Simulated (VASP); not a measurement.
# SnO (P4/nmm) in VASP: a series of runs

Runs on SnO. Level: LDA. Tasks: single point, relaxation of cell and atoms.

Program: VASP 6.6.1. These are calculated values, not measurements. Logs are shortened: lines on timing, memory, paths and dates and some standing lists are left out, and cuts for length are marked.

## (1) The cell of the first run

It takes space group P4/nmm (No. 129, tetragonal). The conventional cell has a = 3.762 Å, b = 3.762 Å, c = 4.671 Å, α = 90.00°, β = 90.00°, γ = 90.00°. Within 2.9 Å of Sn (site symmetry 4mm) lie 4 O at 2.20 Å. O (site symmetry -4m2) has 4 Sn at 2.20 Å and 4 O at 2.66 Å within 2.9 Å.

## (2) Single point, LDA

INCAR reads:

```
ALGO = Normal
EDIFF = 1E-6
ENCUT = 600
GGA = CA
GGA_COMPAT = F
ISIF = 2
ISMEAR = 0
LASPH = T
LCHARG = F
LREAL = F
LWAVE = F
NBANDS = 28
NELM = 120
PREC = Accurate
SIGMA = 0.1
```

KPOINTS reads:

```
k-points
0
Gamma
  6 6 4
```

POSCAR reads:

```
SnO
1.0
    3.7622997308      0.0000000000      0.0000000000
    0.0000000000      3.7622997308      0.0000000000
    0.0000000000      0.0000000000      4.6713408384
Sn O
2 2
Direct
    0.5000000000      0.0000000000      0.2457968941
    0.0000000000      0.5000000000      0.7542031059
    0.0000000000      0.0000000000      0.0000000000
    0.5000000000      0.5000000000      0.0000000000
```

Potentials or basis: VASP PAW LDA potentials, release 64 (Sn_d, O).

Launch:

```sh
$ cat potpaw_LDA.64/Sn_d/POTCAR potpaw_LDA.64/O/POTCAR > POTCAR
$ mpirun -np 1 vasp_std > vasp.out
```

OUTCAR:

```text
EDIFF = 1E-6
   ENCUT = 600
   GGA = CA
   ISIF = 2
   ISMEAR = 0
   LASPH = T
   LREAL = F
   NELM = 120
   PREC = Accurate

 ion  position               nearest neighbor table
   1  0.500  0.000  0.246-   3 2.20   4 2.20   4 2.20   3 2.20   2 3.51   2 3.51   2 3.51   2 3.51
                             2 3.57   2 3.57   2 3.57   2 3.57
   2  0.000  0.500  0.754-   3 2.20   4 2.20   3 2.20   4 2.20   1 3.51   1 3.51   1 3.51   1 3.51
                             1 3.57   1 3.57   1 3.57   1 3.57
   3  0.000  0.000  0.000-   1 2.20   2 2.20   2 2.20   1 2.20
   4  0.500  0.500  0.000-   1 2.20   2 2.20   1 2.20   2 2.20

  LATTYP: Found a simple tetragonal cell.
 ALAT       =     3.7622997308
 C/A-ratio  =     1.2416184708

  Lattice vectors:

 A1 = (   3.7622997308,   0.0000000000,   0.0000000000)
 A2 = (   0.0000000000,   3.7622997308,   0.0000000000)
 A3 = (   0.0000000000,   0.0000000000,   4.6713408384)

Analysis of symmetry for initial positions (statically):
=====================================================================
 Subroutine PRICEL returns:
 Original cell was already a primitive cell.

 Routine SETGRP: Setting up the symmetry group for a
 simple tetragonal supercell.

 Subroutine GETGRP returns: Found 16 space group operations
 (whereof  8 operations were pure point group operations)
 out of a pool of 16 trial point group operations.

The static configuration has the point symmetry D_2d.
 The point group associated with its full space group is D_4h.

Analysis of symmetry for dynamics (positions and initial velocities):
=====================================================================
 Subroutine PRICEL returns:
 Original cell was already a primitive cell.

 Routine SETGRP: Setting up the symmetry group for a
 simple tetragonal supercell.

 Subroutine GETGRP returns: Found 16 space group operations
 (whereof  8 operations were pure point group operations)
 out of a pool of 16 trial point group operations.

The dynamic configuration has the point symmetry D_2d.
 The point group associated with its full space group is D_4h.

 Subroutine INISYM returns: Found 16 space group operations
 (whereof  8 operations are pure point group operations),
 and found     1 'primitive' translations

----------------------------------------------------------------------------------------

                                     Primitive cell

  volume of cell :      66.1224

  direct lattice vectors                    reciprocal lattice vectors
     3.762299731  0.000000000  0.000000000     0.265794879  0.000000000  0.000000000
     0.000000000  3.762299731  0.000000000     0.000000000  0.265794879  0.000000000
     0.000000000  0.000000000  4.671340838     0.000000000  0.000000000  0.214071299

  length of vectors
     3.762299731  3.762299731  4.671340838     0.265794879  0.265794879  0.214071299

  position of ions in fractional coordinates (direct lattice)
     0.500000000  0.000000000  0.245796894
     0.000000000  0.500000000  0.754203106
     0.000000000  0.000000000  0.000000000
     0.500000000  0.500000000  0.000000000

  ion indices of the primitive-cell ions
   primitive index   ion index
                 1           1
                 2           2
                 3           3
                 4           4

----------------------------------------------------------------------------------------

 KPOINTS: k-points

Automatic generation of k-mesh.
 Grid dimensions read from file:
 generate k-points for:    6    6    4

 Generating k-lattice:

  Cartesian coordinates                     Fractional coordinates (reciprocal lattice)
     0.044299146  0.000000000  0.000000000     0.166666667  0.000000000  0.000000000
     0.000000000  0.044299146  0.000000000     0.000000000  0.166666667  0.000000000
     0.000000000  0.000000000  0.053517825     0.000000000  0.000000000  0.250000000

  Length of vectors
     0.044299146  0.044299146  0.053517825

  Shift w.r.t. Gamma in fractional coordinates (k-lattice)
     0.000000000  0.000000000  0.000000000

 Subroutine IBZKPT returns following result:
 ===========================================

 Found     30 irreducible k-points:

 Following reciprocal coordinates:
            Coordinates               Weight
  0.000000  0.000000  0.000000      1.000000
  0.166667  0.000000  0.000000      4.000000
  0.333333  0.000000  0.000000      4.000000
  0.500000  0.000000  0.000000      2.000000
  0.166667  0.166667  0.000000      4.000000
  0.333333  0.166667  0.000000      8.000000
[... 16 lines left out ...]
  0.333333  0.000000  0.500000      4.000000
  0.500000  0.000000  0.500000      2.000000
 [... further k-points ...]
   k-points           NKPTS =     30   k-points in BZ     NKDIM =     30   number of bands    NBANDS=     28
   number of dos      NEDOS =    301   number of ions     NIONS =      4
   total plane-waves  NPLWV =  36000
   dimension x,y,z NGX =    30 NGY =   30 NGZ =   40
[... 33 lines left out ...]
     AMIX     =   0.40;   BMIX     =  1.00
     AMIX_MAG =   1.60;   BMIX_MAG =  1.00
  volume/ion in A,a.u.               =      16.53       111.55
  Fermi-wavevector in a.u.,A,eV,Ry     =   1.384561  2.616441 26.082488  1.917009
  Thomas-Fermi vector in A             =   2.509053
   LORBIT       =      0    0 simple, 1 ext, 2 COOP (PROOUT), +10 PAW based schemes
   GGA     = CA    functional components
   LHFCALC =     F    Hartree Fock is set to
   AEXX    =    0.0000 exact exchange contribution
   IVDW    =     0    specifies the selected vdW correction
   LEPSILON=     F    determine dielectric tensor
   LRPA    =     F    only Hartree local field effects (RPA)
 non-spin polarized calculation
 Gauss-broadening in eV      SIGMA  =   0.10
  energy-cutoff  :      600.00
  volume of cell :       66.12
 maximum number of plane-waves:      2232
   NGX = 15   NGY = 15   NGZ = 19

 number of electron      40.0000014 magnetization

 Free energy of the ion-electron system (eV)
  ---------------------------------------------------
  ext. energy  EPLUGINS =         0.00000000
  ---------------------------------------------------
  free energy    TOTEN  =       -25.74035394 eV

  energy without entropy =      -25.73837344  energy(sigma->0) =      -25.73936369

 E-fermi :   7.5741     XC(G=0): -10.9859

 val. band max:        7.5373371741   @ k =   0.1667   0.0000   0.0000
 cond. band min:       7.6077452695   @ k =   0.0000   0.0000   0.0000
 fundamental gap:      0.0704080954
 Fermi energy:         7.5741196039

 k-point     1 :       0.0000    0.0000    0.0000
  band No.  band energies     occupation
      1     -14.4333      2.00000
      2     -13.9650      2.00000
      3     -13.9650      2.00000
      4     -13.9473      2.00000
      5     -13.9022      2.00000
      6     -13.8951      2.00000
[... 20 lines left out ...]
     27      14.2583      0.00000
     28      14.5911      0.00000

 k-point     2 :       0.1667    0.0000    0.0000
  band No.  band energies     occupation
      1     -14.4175      2.00000
      2     -13.9715      2.00000
      3     -13.9585      2.00000
      4     -13.9553      2.00000
      5     -13.9158      2.00000
      6     -13.8966      2.00000
[... 20 lines left out ...]
     27      14.5119      0.00000
     28      16.5355      0.00000

 k-point     3 :       0.3333    0.0000    0.0000
  band No.  band energies     occupation
      1     -14.3740      2.00000
      2     -14.1547      2.00000
      3     -13.9392      2.00000
      4     -13.9303      2.00000
      5     -13.9086      2.00000
      6     -13.8990      2.00000
[... 20 lines left out ...]
     27      15.0117      0.00000
     28      17.6845      0.00000

 k-point     4 :       0.5000    0.0000    0.0000
  band No.  band energies     occupation
      1     -14.2941      2.00000
      2     -14.2941      2.00000
      3     -13.9167      2.00000
      4     -13.9167      2.00000
      5     -13.9056      2.00000
      6     -13.9056      2.00000
[... 578 lines left out ...]
     27      15.8601      0.00000
     28      16.9045      0.00000

 k-point    23 :       0.3333    0.0000    0.5000
  band No.  band energies     occupation
      1     -14.3762      2.00000
      2     -14.1978      2.00000
      3     -13.9519      2.00000
      4     -13.9364      2.00000
      5     -13.9128      2.00000
      6     -13.9084      2.00000
[... 20 lines left out ...]
     27      16.1053      0.00000
     28      17.6696      0.00000

 k-point    24 :       0.5000    0.0000    0.5000
  band No.  band energies     occupation
      1     -14.3199      2.00000
      2     -14.3199      2.00000
      3     -13.9549      2.00000
      4     -13.9549      2.00000
      5     -13.9032      2.00000
      6     -13.9032      2.00000
[... 20 lines left out ...]
     27      16.5183      0.00000
     28      16.5183      0.00000

 [... further k-points ...]

------------------------ aborting loop because EDIFF is reached ----------------------------------------

  FORCE on cell =-STRESS in cart. coord.  units (eV):
  Direction    XX          YY          ZZ          XY          YZ          ZX
  --------------------------------------------------------------------------------------
  -------------------------------------------------------------------------------------
  Total        0.0639861      0.0639861      0.0457936      0.0000000      0.0000000      0.0000000
  in kB        1.5504149      1.5504149      1.1096011      0.0000000      0.0000000      0.0000000
  external PRESSURE =       1.4034770 kB  Pullay stress =       0.0000000 kB

 VOLUME and BASIS-vectors are now :
 -----------------------------------------------------------------------------
  energy-cutoff  :      600.00
  volume of cell :       66.12
      direct lattice vectors                 reciprocal lattice vectors
     3.762299731  0.000000000  0.000000000     0.265794879  0.000000000  0.000000000
     0.000000000  3.762299731  0.000000000     0.000000000  0.265794879  0.000000000
     0.000000000  0.000000000  4.671340838     0.000000000  0.000000000  0.214071299

 POSITION                                       TOTAL-FORCE (eV/Angst)
 -----------------------------------------------------------------------------------
      1.88115      0.00000      1.14820         0.000000      0.000000      0.129232
      0.00000      1.88115      3.52314        -0.000000      0.000000     -0.129232
      0.00000      0.00000      0.00000        -0.000000      0.000000      0.000000
      1.88115      1.88115      0.00000         0.000000     -0.000000      0.000000
 -----------------------------------------------------------------------------------
    total drift:                                0.000000      0.000000     -0.000000

  FREE ENERGIE OF THE ION-ELECTRON SYSTEM (eV)
  ---------------------------------------------------
  free  energy   TOTEN  =       -25.7403539407 eV

  energy  without entropy=      -25.7383734400  energy(sigma->0) =      -25.73936369
```

Wall time 85 s (1 thread of Intel Xeon 8259CL, shared host); peak memory 0.19 GiB.

What came out:

```
Free energy            : -25.7404 eV
Pressure               : 0.1 GPa
Largest force          : 0.129 eV/Å
Band gap on the k mesh : zero (bands 20 and 21 overlap by 0.21 eV)
```

Forces on the atoms (eV/Å):
```
Sn   0.000  0.000  0.129
Sn   0.000  0.000 -0.129
O    0.000  0.000  0.000
O    0.000  0.000  0.000
```

Caveat: semilocal functionals underestimate gaps, and a narrow one can read as zero; spin-orbit coupling is left out, which moves the levels of the heavy elements.

## (3) Single point, LDA

This run uses another cell than the first one, of 16.43 Å³/atom.

INCAR reads:

```
SYSTEM = SnO
PREC = Accurate
ENCUT = 600
EDIFF = 1E-6
ISMEAR = -1
SIGMA = 0.15
LREAL = .False.
LASPH = .True.
NELM = 120
ALGO = Normal
ISIF = 2
LWAVE = .False.
LCHARG = .False.
NBANDS = 28
GGA_COMPAT = .False.
```

KPOINTS reads:

```
regular mesh
0
Gamma
  10 10 8
  0 0 0
```

POSCAR reads:

```
SnO
1.0
    3.7609480929      0.0000000000      0.0000000000
    0.0000000000      3.7609480929      0.0000000000
    0.0000000000      0.0000000000      4.6449744634
Sn O
2 2
Direct
    0.5000000000      0.0000000000      0.2468250432
    0.0000000000      0.5000000000      0.7531749568
    0.0000000000      0.0000000000      0.0000000000
    0.5000000000      0.5000000000      0.0000000000
```

Potentials or basis: VASP PAW LDA potentials, release 64 (Sn_d, O).

Launch:

```sh
$ cat potpaw_LDA.64/Sn_d/POTCAR potpaw_LDA.64/O/POTCAR > POTCAR
$ mpirun -np 1 vasp_std > vasp.out
```

It took 5.1 min on 1 thread of Intel Xeon 8259CL, shared host; peak memory 0.3 GiB.

It converged, with:

* Free energy: -25.7449 eV
* Pressure: 0.4 GPa
* Largest force: 0.138 eV/Å
* Band gap on the k mesh: zero (bands 20 and 21 overlap by 0.26 eV)

Forces in eV/Å, atoms in the order of the input:
```
Sn   0.000  0.000  0.138
Sn   0.000  0.000 -0.138
O    0.000  0.000  0.000
O    0.000  0.000  0.000
```

Levels at points of the mesh, in eV from the Fermi level:
```tsv
k point	band 17	band 18	band 19	band 20	band 21	band 22	band 23	band 24
(0.00, 0.00, 0.00)	-3.80	-3.47	-3.47	-0.12	2.18	4.38	4.38	4.55
(0.50, 0.00, 0.00)	-5.24	-5.24	-3.07	-3.07	3.26	3.26	5.74	5.74
(0.50, 0.50, 0.00)	-2.78	-2.78	-2.08	-2.08	-0.35	-0.35	4.31	4.31
(0.00, 0.00, 0.50)	-3.49	-3.49	-2.88	-2.45	1.43	2.49	2.49	3.44
(0.50, 0.00, 0.50)	-5.19	-5.19	-1.95	-1.95	2.65	2.65	5.13	5.13
(0.50, 0.50, 0.50)	-3.08	-3.08	-2.78	-2.78	2.10	2.10	4.25	4.25
```

Caveat: semilocal functionals underestimate gaps, and a narrow one can read as zero; spin-orbit coupling is left out, which moves the levels of the heavy elements.

## (4) Single point, LDA

INCAR reads:

```
  ALGO = Normal
  EDIFF = 1E-6
  ENCUT = 600
  GGA_COMPAT = F
  ISIF = 2
  ISMEAR = 0
  LASPH = T
  LCHARG = F
  LREAL = F
  LWAVE = F
  NBANDS = 28
  NELM = 120
  PREC = Accurate
  SIGMA = 0.1
```

KPOINTS reads:

```
k-points
0
Gamma
  10 10 8
```

POSCAR reads:

```
SnO
1.0
    3.7654545195      0.0000000000      0.0000000000
    0.0000000000      3.7654545195      0.0000000000
    0.0000000000      0.0000000000      4.6574101790
Sn O
2 2
Direct
    0.5000000000      0.0000000000      0.2455748996
    0.0000000000      0.5000000000      0.7544251004
    0.0000000000      0.0000000000      0.0000000000
    0.5000000000      0.5000000000      0.0000000000
```

Launch:

```sh
$ cat potpaw_LDA.64/Sn_d/POTCAR potpaw_LDA.64/O/POTCAR > POTCAR
$ mpirun -np 1 vasp_std > vasp.out
```

It took 5.1 min on 1 thread of Intel Xeon 8259CL, shared host; peak memory 0.3 GiB.

The run converged. Its results:

```yaml
Free_energy: -25.7366 eV
Pressure: 0.4 GPa
Largest_force: 0.137 eV/Å
Band_gap_on_the_k_mesh: zero (bands 20 and 21 overlap by 0.21 eV)
```

Forces in eV/Å, atoms in the order of the input:
```
Sn   0.000  0.000  0.137
Sn   0.000  0.000 -0.137
O    0.000  0.000  0.000
O    0.000  0.000  0.000
```

Levels at points of the mesh, in eV from the Fermi level:
| k point | band 17 | band 18 | band 19 | band 20 | band 21 | band 22 | band 23 | band 24 |
| --- | --- | --- | --- | --- | --- | --- | --- | --- |
| (0.00, 0.00, 0.00) | -3.71 | -3.40 | -3.40 | -0.05 | 2.23 | 4.48 | 4.48 | 4.57 |
| (0.50, 0.00, 0.00) | -5.16 | -5.16 | -2.97 | -2.97 | 3.31 | 3.31 | 5.82 | 5.82 |
| (0.50, 0.50, 0.00) | -2.71 | -2.71 | -1.99 | -1.99 | -0.24 | -0.24 | 4.39 | 4.39 |
| (0.00, 0.00, 0.50) | -3.42 | -3.42 | -2.84 | -2.35 | 1.48 | 2.60 | 2.60 | 3.52 |
| (0.50, 0.00, 0.50) | -5.11 | -5.11 | -1.86 | -1.86 | 2.71 | 2.71 | 5.22 | 5.22 |
| (0.50, 0.50, 0.50) | -2.98 | -2.98 | -2.71 | -2.71 | 2.20 | 2.20 | 4.29 | 4.29 |

Caveat: semilocal functionals underestimate gaps, and a narrow one can read as zero; spin-orbit coupling is left out, which moves the levels of the heavy elements.

## (5) Relaxation of cell and atoms, LDA

INCAR reads:

```
PREC     = Accurate       # precision mode
ENCUT    = 600            # plane-wave cutoff, eV
EDIFF    = 1E-7           # SCF threshold, eV
ISMEAR   = -1             # smearing method
SIGMA    = 0.15           # smearing width, eV
LREAL    = False          # projectors in reciprocal space
LASPH    = True           # aspherical terms in the spheres
NELM     = 120            # most SCF steps
ALGO     = Normal         # electronic algorithm
ISIF     = 3              # what is computed and relaxed
LWAVE    = False          # write WAVECAR
LCHARG   = False          # write CHGCAR
GGA      = CA             # functional
IBRION   = 2              # ionic algorithm
NSW      = 80             # ionic steps
EDIFFG   = -0.001         # ionic threshold
GGA_COMPAT= False        
NELMIN   = 4
```

KPOINTS reads:

```
Automatic mesh
0
Gamma
  10 10 8
```

POSCAR is that of step 4.

Launch:

```sh
$ cat potpaw_LDA.64/Sn_d/POTCAR potpaw_LDA.64/O/POTCAR > POTCAR
$ mpirun -np 1 vasp_std > vasp.out
```

Wall time 38 min (1 thread of Intel Xeon 8259CL, shared host); peak memory 0.3 GiB.

The run converged. Its results:

```yaml
Free_energy: -25.7465 eV
Relaxed_volume: 16.38 Å³/atom
Relaxed_cell: a = 3.763 Å, b = 3.763 Å, c = 4.627 Å, α = 90.00°, β = 90.00°, γ = 90.00°
Space_group_after_relaxing_to_0.1_Å: P4/nmm (No. 129)
Energy_gained_by_relaxing: 0.5 meV/atom
Ionic_steps: 15
Pressure_after_relaxing: 0.0 GPa
Band_gap_on_the_k_mesh: zero (bands 20 and 21 overlap by 0.31 eV)
```

Step by step:
| step | energy change (eV) | largest force (eV/Å) | pressure (GPa) | volume (Å³) |
| --- | --- | --- | --- | --- |
| 1 | 0.0000 | 0.1735 | 0.32 | 66.04 |
| 2 | -0.0005 | 0.0634 | -0.76 | 66.36 |
| 3 | -0.0010 | 0.0357 | -0.32 | 66.22 |
| 4 | -0.0015 | 0.0197 | -0.16 | 66.00 |
| 5 | -0.0016 | 0.0106 | 0.10 | 65.58 |
| 6 | -0.0017 | 0.0026 | -0.02 | 65.77 |
| 7 | -0.0019 | 0.0086 | 0.02 | 65.68 |
| 8 | -0.0021 | 0.0173 | 0.07 | 65.56 |
| 9 | -0.0019 | 0.0346 | 0.18 | 65.32 |
| 10 | -0.0021 | 0.0229 | 0.10 | 65.49 |
| 11 | -0.0020 | 0.0408 | -0.25 | 65.58 |
| 12 | -0.0021 | 0.0025 | -0.02 | 65.52 |
| 13 | -0.0021 | 0.0034 | -0.01 | 65.52 |
| 14 | -0.0021 | 0.0024 | -0.01 | 65.52 |
| 15 | -0.0021 | 0.0005 | -0.01 | 65.50 |

Final structure:
```
CELL_PARAMETERS angstrom
3.76268 0.00000 0.00000
0.00000 3.76268 0.00000
0.00000 0.00000 4.62677
ATOMIC_POSITIONS crystal
Sn 0.50000 0.00000 0.24901
Sn 0.00000 0.50000 0.75099
O 0.00000 0.00000 0.00000
O 0.50000 0.50000 0.00000
```

Levels at points of the mesh, in eV from the Fermi level:
```csv
k point,band 16,band 17,band 18,band 19,band 20,band 21,band 22,band 23,band 24
"(0.00, 0.00, 0.00)",-6.69,-3.75,-3.41,-3.41,-0.09,2.24,4.34,4.34,4.67
"(0.50, 0.00, 0.00)",-5.35,-5.18,-5.18,-3.07,-3.07,3.29,3.29,5.72,5.72
"(0.50, 0.50, 0.00)",-5.47,-2.73,-2.73,-2.07,-2.07,-0.39,-0.39,4.33,4.33
"(0.00, 0.00, 0.50)",-3.85,-3.43,-3.43,-2.83,-2.42,1.47,2.46,2.46,3.44
"(0.50, 0.00, 0.50)",-5.90,-5.12,-5.12,-1.93,-1.93,2.70,2.70,5.11,5.11
"(0.50, 0.50, 0.50)",-6.10,-3.10,-3.10,-2.73,-2.73,2.10,2.10,4.31,4.31
```

Caveat: semilocal functionals underestimate gaps, and a narrow one can read as zero; spin-orbit coupling is left out, which moves the levels of the heavy elements. Zero-point motion and thermal expansion aren't in these numbers.

## (6) The runs side by side

```tsv
task	cell	k mesh	smearing	gap on the mesh (eV)	pressure (GPa)	largest force (eV/Å)
single point	a = 3.762, b = 3.762, c = 4.671 Å, 4 atoms, atomic positions A	6 × 6 × 4	gaussian 0.1 eV	none	0.1	0.13
single point	a = 3.761, b = 3.761, c = 4.645 Å, 4 atoms, atomic positions B	10 × 10 × 8	fermi-dirac 0.15 eV	none	0.4	0.14
single point	a = 3.765, b = 3.765, c = 4.657 Å, 4 atoms, atomic positions C	10 × 10 × 8	gaussian 0.1 eV	none	0.4	0.14
relaxation of cell and atoms	relaxed from a = 3.765, b = 3.765, c = 4.657 Å, 4 atoms, atomic positions C	10 × 10 × 8	fermi-dirac 0.15 eV	none	0.0	-
```

Alike in all rows: level LDA; potentials or basis VASP PAW LDA potentials, release 64 (Sn_d, O); no spin polarisation; cutoff (eV) 600.

Caveats: semilocal functionals underestimate gaps, and a narrow one can read as zero; spin-orbit coupling is left out, which moves the levels of the heavy elements.

Absolute energies hang on the potentials; compare differences alone.

The gap in the log of VASP goes by the Fermi energy; the results here count the filled bands.